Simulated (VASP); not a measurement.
## ZrSi2: single point with PBE

ZrSi2:

```
Zr Si
1.0
    -3.70518    0.00000    0.00000
     0.00000    0.00000   -3.67907
     0.00000  -14.78803    0.00000
Zr Si
4 8
Direct
  0.00000 0.25000 0.89467
  0.50000 0.25000 0.39467
  0.00000 0.75000 0.10533
  0.50000 0.75000 0.60533
  0.00000 0.25000 0.55310
  0.50000 0.25000 0.05310
  0.00000 0.75000 0.44690
  0.50000 0.75000 0.94690
  0.00000 0.25000 0.25031
  0.50000 0.25000 0.75031
  0.00000 0.75000 0.74969
  0.50000 0.75000 0.24969
```

* Program: VASP 6.6.1
* Task: single point
* Functional: PBE
* Potentials or basis: VASP PAW PBE potentials, release 64 (Zr_sv, Si)
* Cutoff: 500 eV
* k mesh: 13 × 13 × 4
* Occupations: gaussian, width 0.15 eV
* Spin: no spin polarisation
* Dipole correction: no
* Further INCAR settings: ALGO = Normal; EDIFF = 1e-06; NBANDS = 52

The pressure is 0.0 GPa. The largest force is 0.010 eV/Å and the band gap on the k mesh is zero (bands 40 and 41 overlap by 0.90 eV).

Forces on the atoms (eV/Å):
```
Zr   0.000  0.008  0.000
Zr   0.000  0.008  0.000
Zr   0.000 -0.008  0.000
Zr   0.000 -0.008  0.000
Si   0.000 -0.002  0.000
Si   0.000 -0.002  0.000
Si   0.000  0.002  0.000
Si   0.000  0.002  0.000
Si   0.000  0.010  0.000
Si   0.000  0.010  0.000
Si   0.000 -0.010  0.000
Si   0.000 -0.010  0.000
```

Stress tensor (GPa, compression positive):
```
0.02 0.00 0.00
0.00 0.09 0.00
0.00 0.00 0.00
```

Levels at points of the mesh, in eV from the Fermi level:
| k point | band 38 | band 39 | band 40 | band 41 | band 42 | band 43 |
| --- | --- | --- | --- | --- | --- | --- |
| (0.00, 0.00, 0.00) | -1.48 | -0.09 | 0.31 | 1.03 | 1.11 | 1.13 |
| (0.00, 0.00, 0.50) | -1.63 | -0.09 | -0.09 | 1.07 | 1.07 | 1.45 |

Run time: 48 min on 1 thread of Oxide Virtual Turin-like Processor (shared host), peak memory 0.98 GiB.
